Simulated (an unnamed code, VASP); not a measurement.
## SnSe in VASP and in the unnamed code

```xyz
8
Lattice="11.7393 0.0000 0.0000 0.0000 4.1295 0.0000 0.0000 0.0000 4.7350" Properties=species:S:1:pos:R:3 pbc="T T T"
Sn    7.2927    3.0971    1.7758
Sn   10.3162    1.0324    4.1433
Sn    4.4466    1.0324    2.9591
Sn    1.4231    3.0971    0.5916
Se    1.7444    1.0324    2.4103
Se    7.6141    1.0324    4.6921
Se    4.1252    3.0971    0.0428
Se    9.9948    3.0971    2.3247
```

Change from the starting cell: uniaxial_z strain +1.0%.

Alike in both runs: task single point; functional r2SCAN; k mesh 2 × 6 × 6; no spin polarisation.

|  | VASP | unnamed code |
| --- | --- | --- |
| version | VASP 6.6.1 | unnamed code |
| potentials or method | VASP PAW PBE potentials, release 64 (Sn_d, Se) | plane waves, PAW |
| plane-wave cutoff (eV) | 550 | 500 |
| occupations | gaussian, width 0.01 eV | fixed |
| valence electrons in the cell | 80 | 120 |

|  | VASP | unnamed code | unnamed code less VASP |
| --- | --- | --- | --- |
| gap on the k mesh at the Fermi level (eV) | 1.08 | 1.08 | +0.004 |
| pressure (GPa) | -0.2 | -0.2 | -0.02 |
| traceless stress, the component that is largest in VASP (GPa) | 0.11 | 0.11 | -0.004 |
| rms of the force components (eV/Å) | 0.011 | 0.001 | -0.0092 |

VASP's potentials were made for PBE, not for r2SCAN. Atom by atom the forces differ by 0.010 eV/Å (rms over components). VASP's potentials hold 80 valence electrons a cell and the unnamed code's 120, so a difference there can come from the potentials and not from the codes.

Time and hardware:

- unnamed code: 28 s of wall time on 2 threads of an AMD EPYC 7R13 (Zen 3), started by `dft run input.yaml --threads 2 --pin off --max-ram 20275MiB --backend cpu --events-out ev --progress --plain --runs-dir out`.

Each run was timed once on a shared host, so it is rough. A time includes anything else that the run computed. The unnamed code was a development build.
